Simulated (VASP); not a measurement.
# Ag in VASP: single point with PBEsol

Aim: the single point of Ag with PBEsol.

Everything below comes from runs of VASP 6.6.1. Logs are shortened: lines on timing, memory, paths and dates and some standing lists are left out, and cuts for length are marked.

## 1. The cell of the first run

The cell holds a slab with vacuum, 4 atoms: a = 2.926 Å, b = 2.926 Å, c = 30.002 Å, α = 90.00°, β = 90.00°, γ = 120.00°.

## 2. Single point, PBEsol

File INCAR:

```
SYSTEM = Ag
PREC     = Accurate       ! precision mode
ENCUT    = 400            ! plane-wave cutoff, eV
EDIFF    = 1E-6           ! SCF threshold, eV
ISMEAR   = 1              ! smearing method
SIGMA    = 0.1            ! smearing width, eV
LREAL    = .FALSE.        ! projectors in reciprocal space
LASPH    = .TRUE.         ! aspherical terms in the spheres
NELM     = 120            ! most SCF steps
ALGO     = Normal         ! electronic algorithm
ISIF     = 2              ! what is computed and relaxed
LWAVE    = .FALSE.        ! write WAVECAR
LCHARG   = .FALSE.        ! write CHGCAR
LDIPOL   = .TRUE.       
IDIPOL   = 3            
DIPOL    = 0.5 0.5 0.680
GGA      = PS             ! functional
NBANDS   = 30             ! bands
GGA_COMPAT= .FALSE.      
NELMDL   = -8
```

File KPOINTS:

```
regular mesh
0
G
  15 15 1
  0 0 0
```

File POSCAR:

```
Ag
1.0
    2.9261087288      0.0000000000      0.0000000000
   -1.4630543644      2.5340844934      0.0000000000
    0.0000000000      0.0000000000     30.0020045017
Ag
4
Direct
    0.3333333333      0.6666666667      0.5644643916
    0.0000000000      0.0000000000      0.6421412840
    0.6666666667      0.3333333333      0.7191932845
    0.3333333333      0.6666666667      0.7955210316
```

Potentials or basis: VASP PAW PBE potentials, release 64 (Ag).

Started as:

```console
cat potpaw_PBE.64/Ag/POTCAR > POTCAR
mpirun -np 1 vasp_std > vasp.out
```

OUTCAR:

```text
SYSTEM = Ag
   PREC = Accurate
   ENCUT = 400
   EDIFF = 1E-6
   ISMEAR = 1
   LREAL = .FALSE.
   LASPH = .TRUE.
   NELM = 120
   ISIF = 2
   GGA = PS
   NELMDL = -8

 ion  position               nearest neighbor table
   1  0.333  0.667  0.564-   2 2.88   2 2.88   2 2.88
   2  0.000  0.000  0.642-   3 2.86   3 2.86   3 2.86   1 2.88   1 2.88   1 2.88
   3  0.667  0.333  0.719-   4 2.85   4 2.85   4 2.85   2 2.86   2 2.86   2 2.86
   4  0.333  0.667  0.796-   3 2.85   3 2.85   3 2.85

  LATTYP: Found a hexagonal cell.
 ALAT       =     2.9261087288
 C/A-ratio  =    10.2532090508

  Lattice vectors:

 A1 = (   2.9261087288,   0.0000000000,   0.0000000000)
 A2 = (  -1.4630543644,   2.5340844934,   0.0000000000)
 A3 = (   0.0000000000,   0.0000000000,  30.0020045017)

Analysis of symmetry for initial positions (statically):
=====================================================================
 Subroutine PRICEL returns:
 Original cell was already a primitive cell.

 Routine SETGRP: Setting up the symmetry group for a
 hexagonal supercell.

 Subroutine GETGRP returns: Found  6 space group operations
 (whereof  6 operations were pure point group operations)
 out of a pool of 24 trial point group operations.

The static configuration has the point symmetry C_3v.

Analysis of symmetry for dynamics (positions and initial velocities):
=====================================================================
 Subroutine PRICEL returns:
 Original cell was already a primitive cell.

 Routine SETGRP: Setting up the symmetry group for a
 hexagonal supercell.

 Subroutine GETGRP returns: Found  6 space group operations
 (whereof  6 operations were pure point group operations)
 out of a pool of 24 trial point group operations.

The dynamic configuration has the point symmetry C_3v.

 Subroutine INISYM returns: Found  6 space group operations
 (whereof  6 operations are pure point group operations),
 and found     1 'primitive' translations

----------------------------------------------------------------------------------------

                                     Primitive cell

  volume of cell :     222.4651

  direct lattice vectors                    reciprocal lattice vectors
     2.926108729  0.000000000  0.000000000     0.341750800  0.197309917  0.000000000
    -1.463054364  2.534084493  0.000000000     0.000000000  0.394619833  0.000000000
     0.000000000  0.000000000 30.002004502     0.000000000  0.000000000  0.033331106

  length of vectors
     2.926108729  2.926108729 30.002004502     0.394619833  0.394619833  0.033331106

  position of ions in fractional coordinates (direct lattice)
     0.333333333  0.666666667  0.564464392
     0.000000000  0.000000000  0.642141284
     0.666666667  0.333333333  0.719193285
     0.333333333  0.666666667  0.795521032

  ion indices of the primitive-cell ions
   primitive index   ion index
                 1           1
                 2           2
                 3           3
                 4           4

----------------------------------------------------------------------------------------

 KPOINTS: regular mesh

Automatic generation of k-mesh.
 Grid dimensions read from file:
 generate k-points for:   15   15    1

 Generating k-lattice:

  Cartesian coordinates                     Fractional coordinates (reciprocal lattice)
     0.022783387  0.013153994  0.000000000     0.066666667 -0.000000000  0.000000000
     0.000000000  0.026307989  0.000000000     0.000000000  0.066666667  0.000000000
     0.000000000  0.000000000  0.033331106     0.000000000  0.000000000  1.000000000

  Length of vectors
     0.026307989  0.026307989  0.033331106

  Shift w.r.t. Gamma in fractional coordinates (k-lattice)
     0.000000000  0.000000000  0.000000000

 Subroutine IBZKPT returns following result:
 ===========================================

 Found     27 irreducible k-points:

 Following reciprocal coordinates:
            Coordinates               Weight
  0.000000  0.000000  0.000000      1.000000
  0.066667  0.000000  0.000000      6.000000
  0.133333  0.000000  0.000000      6.000000
  0.200000  0.000000  0.000000      6.000000
  0.266667  0.000000  0.000000      6.000000
  0.333333 -0.000000  0.000000      6.000000
[... 16 lines left out ...]
  0.333333  0.200000  0.000000     12.000000
  0.400000  0.200000  0.000000      6.000000
 [... further k-points ...]
   k-points           NKPTS =     27   k-points in BZ     NKDIM =     27   number of bands    NBANDS=     30
   number of dos      NEDOS =    301   number of ions     NIONS =      4
   total plane-waves  NPLWV =  78400
   dimension x,y,z NGX =    20 NGY =   20 NGZ =  196
   dimension x,y,z NGXF=    40 NGYF=   40 NGZF=  392
   ions per type =               4
   NGX,Y,Z   is equivalent  to a cutoff of  11.36, 11.36, 10.86 a.u.
   NGXF,Y,Z  is equivalent  to a cutoff of  22.73, 22.73, 21.72 a.u.
 SYSTEM =  Ag
   PREC   = accura    normal or accurate (medium, high low for compatibility)
   ISTART =      0    job   : 0-new  1-cont  2-samecut
   ICHARG =      2    charge: 1-file 2-atom 10-const
   ISPIN  =      1    spin polarized calculation?
   LNONCOLLINEAR =      F non collinear calculations
   LSORBIT =      F    spin-orbit coupling
   LASPH  =      T    aspherical Exc in radial PAW
   ENCUT  =  400.0 eV  29.40 Ry    5.42 a.u.   4.77  4.77 48.93*2*pi/ulx,y,z
   NELM   =    120;   NELMIN=  2; NELMDL= -8     # of ELM steps
   EDIFF  = 0.1E-05   stopping-criterion for ELM
   LREAL  =      F    real-space projection
   EDIFFG = 0.1E-04   stopping-criterion for IOM
   NSW    =      0    number of steps for IOM
   IBRION =     -1    ionic relax: 0-MD 1-quasi-New 2-CG
   NFREE  =      0    steps in history (QN), initial steepest desc. (CG)
   ISIF   =      2    stress and relaxation
   ISYM   =      2    0-nonsym 1-usesym 2-fastsym
   POTIM  = 0.5000    time-step for ionic-motion
   TEBEG  =    0.0;   TEEND  =   0.0 temperature during run
   PSTRESS=    0.0 pullay stress
   NELECT =      44.0000    total number of electrons
   NUPDOWN=      -1.0000    fix difference up-down
   EMIN   =  10.00;   EMAX   =-10.00  energy-range for DOS
   EFERMI =   0.00;   METHOD = LEGACY
   ISMEAR =     1;   SIGMA  =   0.10  broadening in eV -4-tet -1-fermi 0-gaus
   EFERMI_NEDOS =   21; number of points for ismear=-14 and -15
   IALGO  =     38    algorithm
   IMIX   =      4    mixing-type and parameters
     AMIX     =   0.40;   BMIX     =  1.00
     AMIX_MAG =   1.60;   BMIX_MAG =  1.00
  volume/ion in A,a.u.               =      55.62       375.32
  Fermi-wavevector in a.u.,A,eV,Ry     =   0.953832  1.802481 12.378513  0.909795
  Thomas-Fermi vector in A             =   2.082523
   LORBIT       =      0    0 simple, 1 ext, 2 COOP (PROOUT), +10 PAW based schemes
   GGA     = PS    functional components
   LHFCALC =     F    Hartree Fock is set to
   AEXX    =    0.0000 exact exchange contribution
   IVDW    =     0    specifies the selected vdW correction
   LEPSILON=     F    determine dielectric tensor
   LRPA    =     F    only Hartree local field effects (RPA)
 non-spin polarized calculation
 Methfessel and Paxton  Order N= 1 SIGMA  =   0.10
  energy-cutoff  :      400.00
  volume of cell :      222.47
 maximum number of plane-waves:      4066
 NGX is ok and might be reduce to    20

 dipolmoment           0.000000      0.000000      0.005434 electrons x Angstroem

 number of electron      43.9999995 magnetization

 dipolmoment           0.000000      0.000000     -0.000851 electrons x Angstroem

 Free energy of the ion-electron system (eV)
  ---------------------------------------------------
  ext. energy  EPLUGINS =         0.00000000
  ---------------------------------------------------
  free energy    TOTEN  =       -12.25157701 eV

  energy without entropy =      -12.25062363  energy(sigma->0) =      -12.25125922

 E-fermi :  -0.5111     XC(G=0):  -4.3855

 val. band max:       -0.5198278238   @ k =   0.2000   0.2000   0.0000
 cond. band min:      -0.4811810625   @ k =   0.2667   0.1333   0.0000
 fundamental gap:      0.0386467613
 Fermi energy:        -0.5110658915

 k-point     1 :       0.0000    0.0000    0.0000
  band No.  band energies     occupation
      1      -8.0616      2.00000
      2      -7.0983      2.00000
      3      -6.7736      2.00000
      4      -6.5704      2.00000
      5      -5.4098      2.00000
      6      -5.4098      2.00000
[... 22 lines left out ...]
     29       4.5441      0.00000
     30       5.5547      0.00000

 k-point     2 :       0.0667    0.0000    0.0000
  band No.  band energies     occupation
      1      -7.9449      2.00000
      2      -6.9972      2.00000
      3      -6.6911      2.00000
      4      -6.4847      2.00000
      5      -5.4839      2.00000
      6      -5.4360      2.00000
[... 22 lines left out ...]
     29       4.6373      0.00000
     30       5.6578      0.00000

 k-point     3 :       0.1333    0.0000    0.0000
  band No.  band energies     occupation
      1      -7.6142      2.00000
      2      -6.7356      2.00000
      3      -6.4710      2.00000
      4      -6.2682      2.00000
      5      -5.6553      2.00000
      6      -5.5272      2.00000
[... 22 lines left out ...]
     29       4.9188      0.00000
     30       5.9668      0.00000

 k-point     4 :       0.2000    0.0000    0.0000
  band No.  band energies     occupation
      1      -7.1528      2.00000
      2      -6.4897      2.00000
      3      -6.2613      2.00000
      4      -6.0506      2.00000
      5      -5.7929      2.00000
      6      -5.6220      2.00000
[... 616 lines left out ...]
     29       7.0903      0.00000
     30       7.6447      0.00000

 k-point    23 :       0.3333    0.2000    0.0000
  band No.  band energies     occupation
      1      -6.5234      2.00000
      2      -6.3932      2.00000
      3      -6.3047      2.00000
      4      -6.0110      2.00000
      5      -5.8444      2.00000
      6      -5.7980      2.00000
[... 22 lines left out ...]
     29       6.9562      0.00000
     30       7.5665      0.00000

 k-point    24 :       0.4000    0.2000    0.0000
  band No.  band energies     occupation
      1      -6.5573      2.00000
      2      -6.3946      2.00000
      3      -6.3303      2.00000
      4      -6.0071      2.00000
      5      -5.9051      2.00000
      6      -5.8104      2.00000
[... 22 lines left out ...]
     29       6.5805      0.00000
     30       7.2948      0.00000

 [... further k-points ...]

------------------------ aborting loop because EDIFF is reached ----------------------------------------

 vacuum level on the upper side and lower side of the slab       (xc-potential included)        -0.021         0.000

  FORCE on cell =-STRESS in cart. coord.  units (eV):
  Direction    XX          YY          ZZ          XY          YZ          ZX
  --------------------------------------------------------------------------------------
  -------------------------------------------------------------------------------------
  Total       -3.1443042     -3.1443042     -0.8460220      0.0000000      0.0000000     -0.0000000
  in kB      -22.6450513    -22.6450513     -6.0929896      0.0000000      0.0000000     -0.0000000
  external PRESSURE =     -17.1276974 kB  Pullay stress =       0.0000000 kB

 VOLUME and BASIS-vectors are now :
 -----------------------------------------------------------------------------
  energy-cutoff  :      400.00
  volume of cell :      222.47
      direct lattice vectors                 reciprocal lattice vectors
     2.926108729  0.000000000  0.000000000     0.341750800  0.197309917  0.000000000
    -1.463054364  2.534084493  0.000000000     0.000000000  0.394619833  0.000000000
     0.000000000  0.000000000 30.002004502     0.000000000  0.000000000  0.033331106

 POSITION                                       TOTAL-FORCE (eV/Angst)
 -----------------------------------------------------------------------------------
     -0.00000      1.68939     16.93506        -0.000000      0.000000      0.180264
      0.00000      0.00000     19.26553         0.000000     -0.000000     -0.124025
      1.46305      0.84469     21.57724         0.000000     -0.000000     -0.005110
     -0.00000      1.68939     23.86723         0.000000     -0.000000     -0.051129
 -----------------------------------------------------------------------------------
    total drift:                               -0.000000      0.000000     -0.000726

  FREE ENERGIE OF THE ION-ELECTRON SYSTEM (eV)
  ---------------------------------------------------
  free  energy   TOTEN  =       -12.2515770126 eV

  energy  without entropy=      -12.2506236281  energy(sigma->0) =      -12.25125922

 vacuum level on the upper side and lower side of the slab         3.918         3.939
```

Run time: 4.6 min. Hardware: 1 thread of Intel Xeon 8481C, shared host; peak memory 0.31 GiB.

Results:

- Free energy: -12.2516 eV
- Largest force: 0.180 eV/Å
- Band gap on the k mesh: zero (bands 22 and 23 overlap by 6.24 eV)

Forces on the atoms (eV/Å):
```
Ag   0.000  0.000  0.180
Ag   0.000  0.000 -0.124
Ag   0.000  0.000 -0.005
Ag   0.000  0.000 -0.051
```

Caveat: the PAW data sets were made with another functional, which shifts forces and pressure a little.

The gap in the log of VASP goes by the Fermi energy; the results here count the filled bands.